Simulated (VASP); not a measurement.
# Hf3Si2 (P4/mbm) in VASP: single point with r2SCAN

Aim: the single point of Hf3Si2 with r2SCAN.

All numbers are computed with VASP 6.6.1; they aren't measurements. Logs are shortened: lines on timing, memory, paths and dates and some standing lists are left out, and cuts for length are marked.

## 1. The cell of the first run

Symmetry: P4/mbm, No. 127, tetragonal system. Conventional cell: a = 6.990 Å, b = 6.990 Å, c = 3.663 Å, α = 90.00°, β = 90.00°, γ = 90.00°. Hf (site symmetry m2m) has 6 Si at 2.72 to 2.79 Å and 11 Hf at 3.17 to 3.66 Å within 3.7 Å. Within 3.7 Å of Hf (site symmetry 4/m) lie 4 Si at 2.77 Å and 10 Hf at 3.17 to 3.66 Å. Si (site symmetry m2m) has 1 Si at 2.44 Å and 8 Hf at 2.72 to 2.79 Å within 3.2 Å.

## 2. Single point, r2SCAN

Input file POSCAR:

```
Hf3Si2
1.0
    6.9898519100      0.0000000000      0.0000000000
    0.0000000000      6.9898519100      0.0000000000
    0.0000000000      0.0000000000      3.6632840200
Hf Si
6 4
Direct
    0.6732293300      0.8267706700      0.5000000000
    0.8267706700      0.3267706700      0.5000000000
    0.3267706700      0.1732293300      0.5000000000
    0.1732293300      0.6732293300      0.5000000000
    0.5000000000      0.5000000000      0.0000000000
    0.0000000000      0.0000000000      0.0000000000
    0.6236027500      0.1236027500      0.0000000000
    0.8763972500      0.6236027500      0.0000000000
    0.1236027500      0.3763972500      0.0000000000
    0.3763972500      0.8763972500      0.0000000000
```

Input file INCAR.step1:

```
PREC     = Accurate       # precision mode
ENCUT    = 520            # plane-wave cutoff, eV
ISMEAR   = 0              # smearing method
SIGMA    = 0.1            # smearing width, eV
LREAL    = F              # projectors in reciprocal space
LASPH    = T              # aspherical terms in the spheres
NELM     = 100            # most SCF steps
NBANDS   = 49             # bands
GGA      = PE             # functional
ALGO     = Normal         # electronic algorithm
EDIFF    = 1E-4           # SCF threshold, eV
LWAVE    = T              # write WAVECAR
LCHARG   = F              # write CHGCAR
```

Input file INCAR.step2:

```
PREC     = Accurate       # precision mode
ENCUT    = 520            # plane-wave cutoff, eV
EDIFF    = 1E-6           # SCF threshold, eV
ISMEAR   = 0              # smearing method
SIGMA    = 0.1            # smearing width, eV
LREAL    = F              # projectors in reciprocal space
LASPH    = T              # aspherical terms in the spheres
NELM     = 100            # most SCF steps
ALGO     = Normal         # electronic algorithm
ISIF     = 2              # what is computed and relaxed
LWAVE    = F              # write WAVECAR
LCHARG   = F              # write CHGCAR
METAGGA  = R2SCAN         # meta-GGA
LMIXTAU  = T            
NBANDS   = 49             # bands
ISTART   = 1
```

Input file KPOINTS:

```
regular mesh
0
Gamma
  4 4 6
```

Potentials or basis: VASP PAW PBE potentials, release 64 (Hf_pv, Si).

Started as:

```sh
> cat potpaw_PBE.64/Hf_pv/POTCAR potpaw_PBE.64/Si/POTCAR > POTCAR
> cp INCAR.step1 INCAR
> mpirun -np 1 vasp_std > vasp.out
> cp INCAR.step2 INCAR
> mpirun -np 1 vasp_std > vasp.out
```

OUTCAR:

```text
PREC = Accurate
   ENCUT = 520
   EDIFF = 1E-6
   ISMEAR = 0
   LREAL = F
   LASPH = T
   NELM = 100
   ISIF = 2
   METAGGA = R2SCAN
   ISTART = 1

 ion  position               nearest neighbor table
   1  0.673  0.827  0.500-   8 2.72   8 2.72  10 2.79   7 2.79   7 2.79  10 2.79   6 3.17   6 3.17
                             5 3.17   5 3.17   3 3.42   2 3.66   4 3.66   2 3.66   4 3.66
   2  0.827  0.327  0.500-   7 2.72   7 2.72   9 2.79   8 2.79   8 2.79   9 2.79   6 3.17   6 3.17
                             5 3.17   5 3.17   4 3.42   3 3.66   1 3.66   1 3.66   3 3.66
   3  0.327  0.173  0.500-   9 2.72   9 2.72  10 2.79   7 2.79   7 2.79  10 2.79   6 3.17   6 3.17
                             5 3.17   5 3.17   1 3.42   2 3.66   4 3.66   4 3.66   2 3.66
   4  0.173  0.673  0.500-  10 2.72  10 2.72   8 2.79   8 2.79   9 2.79   9 2.79   6 3.17   6 3.17
                             5 3.17   5 3.17   2 3.42   1 3.66   3 3.66   3 3.66   1 3.66
   5  0.500  0.500  0.000-   7 2.77   8 2.77   9 2.77  10 2.77   1 3.17   2 3.17   3 3.17   4 3.17
                             1 3.17   2 3.17   3 3.17   4 3.17
   6  0.000  0.000  0.000-   7 2.77   8 2.77   9 2.77  10 2.77   1 3.17   2 3.17   3 3.17   4 3.17
                             1 3.17   2 3.17   3 3.17   4 3.17
   7  0.624  0.124  0.000-  10 2.44   2 2.72   2 2.72   5 2.77   6 2.77   1 2.79   1 2.79   3 2.79
                             3 2.79
   8  0.876  0.624  0.000-   9 2.44   1 2.72   1 2.72   5 2.77   6 2.77   2 2.79   4 2.79   2 2.79
                             4 2.79
   9  0.124  0.376  0.000-   8 2.44   3 2.72   3 2.72   5 2.77   6 2.77   2 2.79   2 2.79   4 2.79
                             4 2.79
  10  0.376  0.876  0.000-   7 2.44   4 2.72   4 2.72   5 2.77   6 2.77   3 2.79   1 2.79   3 2.79
                             1 2.79

  LATTYP: Found a simple tetragonal cell.
 ALAT       =     6.9898519100
 C/A-ratio  =     0.5240860704

  Lattice vectors:

 A1 = (   6.9898519100,   0.0000000000,   0.0000000000)
 A2 = (   0.0000000000,   6.9898519100,   0.0000000000)
 A3 = (   0.0000000000,   0.0000000000,   3.6632840200)

Analysis of symmetry for initial positions (statically):
=====================================================================
 Subroutine PRICEL returns:
 Original cell was already a primitive cell.

 Routine SETGRP: Setting up the symmetry group for a
 simple tetragonal supercell.

 Subroutine GETGRP returns: Found 16 space group operations
 (whereof  8 operations were pure point group operations)
 out of a pool of 16 trial point group operations.

The static configuration has the point symmetry C_4h.
 The point group associated with its full space group is D_4h.

Analysis of symmetry for dynamics (positions and initial velocities):
[... 142 lines left out ...]
   ISMEAR =     0;   SIGMA  =   0.10  broadening in eV -4-tet -1-fermi 0-gaus
   EFERMI_NEDOS =   21; number of points for ismear=-14 and -15
   IALGO  =     38    algorithm
   IMIX   =      4    mixing-type and parameters
     AMIX     =   0.40;   BMIX     =  1.00
     AMIX_MAG =   1.60;   BMIX_MAG =  1.00
  volume/ion in A,a.u.               =      17.90       120.78
  Fermi-wavevector in a.u.,A,eV,Ry     =   1.230487  2.325284 20.600572  1.514099
  Thomas-Fermi vector in A             =   2.365334
   LORBIT       =      0    0 simple, 1 ext, 2 COOP (PROOUT), +10 PAW based schemes
   METAGGA = R2SCAN    functional components
   LHFCALC =     F    Hartree Fock is set to
   AEXX    =    0.0000 exact exchange contribution
   IVDW    =     0    specifies the selected vdW correction
   LEPSILON=     F    determine dielectric tensor
   LRPA    =     F    only Hartree local field effects (RPA)
 non-spin polarized calculation
 Gauss-broadening in eV      SIGMA  =   0.10
  energy-cutoff  :      520.00
  volume of cell :      178.98
 maximum number of plane-waves:      4852
 NGX is ok and might be reduce to    54

 number of electron      75.9999999 magnetization

 Free energy of the ion-electron system (eV)
  ---------------------------------------------------
  ext. energy  EPLUGINS =         0.00000000
  ---------------------------------------------------
  free energy    TOTEN  =      -314.39915602 eV

  energy without entropy =     -314.34670069  energy(sigma->0) =     -314.37292836

 E-fermi :   6.4823     XC(G=0): -12.3988

 val. band max:        6.4762152578   @ k =   0.2500   0.0000   0.5000
 cond. band min:       6.4829886340   @ k =   0.2500   0.0000   0.5000
 fundamental gap:      0.0067733762
 Fermi energy:         6.4822647923

 k-point     1 :       0.0000    0.0000    0.0000
  band No.  band energies     occupation
      1     -25.0814      2.00000
      2     -25.0814      2.00000
      3     -25.0677      2.00000
      4     -24.9745      2.00000
      5     -24.9488      2.00000
      6     -24.8885      2.00000
[... 1237 lines left out ...]
     48      10.7544      0.00000
     49      11.0395      0.00000

------------------------ aborting loop because EDIFF is reached ----------------------------------------

  FORCE on cell =-STRESS in cart. coord.  units (eV):
  Direction    XX          YY          ZZ          XY          YZ          ZX
  --------------------------------------------------------------------------------------
  -------------------------------------------------------------------------------------
  Total       -0.1686475     -0.1686475      0.2646353      0.0000000      0.0000000     -0.0000000
  in kB       -1.5096767     -1.5096767      2.3689278      0.0000000      0.0000000     -0.0000000
  external PRESSURE =      -0.2168086 kB  Pullay stress =       0.0000000 kB

 VOLUME and BASIS-vectors are now :
 -----------------------------------------------------------------------------
  energy-cutoff  :      520.00
  volume of cell :      178.98
      direct lattice vectors                 reciprocal lattice vectors
     6.989851910  0.000000000  0.000000000     0.143064547  0.000000000  0.000000000
     0.000000000  6.989851910  0.000000000     0.000000000  0.143064547  0.000000000
     0.000000000  0.000000000  3.663284020     0.000000000  0.000000000  0.272979107

 POSITION                                       TOTAL-FORCE (eV/Angst)
 -----------------------------------------------------------------------------------
      4.70577      5.77900      1.83164        -0.008430      0.008430     -0.000000
      5.77900      2.28408      1.83164         0.008430      0.008430      0.000000
      2.28408      1.21085      1.83164         0.008430     -0.008430      0.000000
      1.21085      4.70577      1.83164        -0.008430     -0.008430      0.000000
      3.49493      3.49493      0.00000        -0.000000      0.000000      0.000000
      0.00000      0.00000      0.00000        -0.000000      0.000000      0.000000
      4.35889      0.86396      0.00000        -0.001364     -0.001364     -0.000000
      6.12589      4.35889      0.00000         0.001364     -0.001364     -0.000000
      0.86396      2.63096      0.00000        -0.001364      0.001364      0.000000
      2.63096      6.12589      0.00000         0.001364      0.001364      0.000000
 -----------------------------------------------------------------------------------
    total drift:                                0.000000      0.000000     -0.000000

  FREE ENERGIE OF THE ION-ELECTRON SYSTEM (eV)
  ---------------------------------------------------
  free  energy   TOTEN  =      -314.3991560194 eV

  energy  without entropy=     -314.3467006921  energy(sigma->0) =     -314.37292836
```

OUTCAR.step1:

```text
PREC = Accurate
   ENCUT = 520
   ISMEAR = 0
   LREAL = F
[... 1511 lines left out ...]
      4.35889      0.86396      0.00000         0.025329      0.025329      0.000000
      6.12589      4.35889      0.00000        -0.025329      0.025329      0.000000
      0.86396      2.63096      0.00000         0.025329     -0.025329     -0.000000
      2.63096      6.12589      0.00000        -0.025329     -0.025329      0.000000
 -----------------------------------------------------------------------------------
    total drift:                                0.000000      0.000000     -0.000000

  FREE ENERGIE OF THE ION-ELECTRON SYSTEM (eV)
  ---------------------------------------------------
  free  energy   TOTEN  =       -89.1918733736 eV

  energy  without entropy=      -89.1355000614  energy(sigma->0) =      -89.16368672
```

Wall time 8.5 min (1 thread of Intel Xeon Platinum 8488C (Sapphire Rapids), shared host); peak memory 0.39 GiB.

Results:

```yaml
Free_energy: -314.3992 eV
Pressure: 0.0 GPa
Largest_force: 0.012 eV/Å
Band_gap_on_the_k_mesh: zero (bands 38 and 39 overlap by 1.30 eV)
```

Forces on the atoms (eV/Å):
```
Hf  -0.008  0.008  0.000
Hf   0.008  0.008  0.000
Hf   0.008 -0.008  0.000
Hf  -0.008 -0.008  0.000
Hf   0.000  0.000  0.000
Hf   0.000  0.000  0.000
Si  -0.001 -0.001  0.000
Si   0.001 -0.001  0.000
Si  -0.001  0.001  0.000
Si   0.001  0.001  0.000
```

Levels at points of the mesh, in eV from the Fermi level:
| k point | band 35 | band 36 | band 37 | band 38 | band 39 | band 40 | band 41 | band 42 |
| --- | --- | --- | --- | --- | --- | --- | --- | --- |
| (0.00, 0.00, 0.00) | -0.58 | -0.39 | -0.31 | -0.23 | 1.14 | 1.25 | 1.66 | 1.66 |
| (0.50, 0.00, 0.00) | -0.40 | -0.40 | 0.61 | 0.61 | 1.00 | 1.00 | 1.67 | 1.67 |
| (0.50, 0.50, 0.00) | -0.36 | -0.36 | -0.07 | -0.07 | 0.27 | 0.27 | 1.45 | 1.45 |
| (0.00, 0.00, 0.50) | -0.83 | 0.01 | 0.18 | 0.22 | 0.22 | 0.27 | 0.82 | 1.03 |
| (0.50, 0.00, 0.50) | -1.01 | -1.01 | -0.46 | -0.46 | -0.18 | -0.18 | 2.14 | 2.14 |
| (0.50, 0.50, 0.50) | -1.32 | -1.32 | -0.67 | -0.67 | -0.64 | -0.64 | 2.29 | 2.29 |

Caveat: the PAW data sets were made with another functional, which shifts forces and pressure a little; spin-orbit coupling is left out, which moves the levels of the heavy elements.
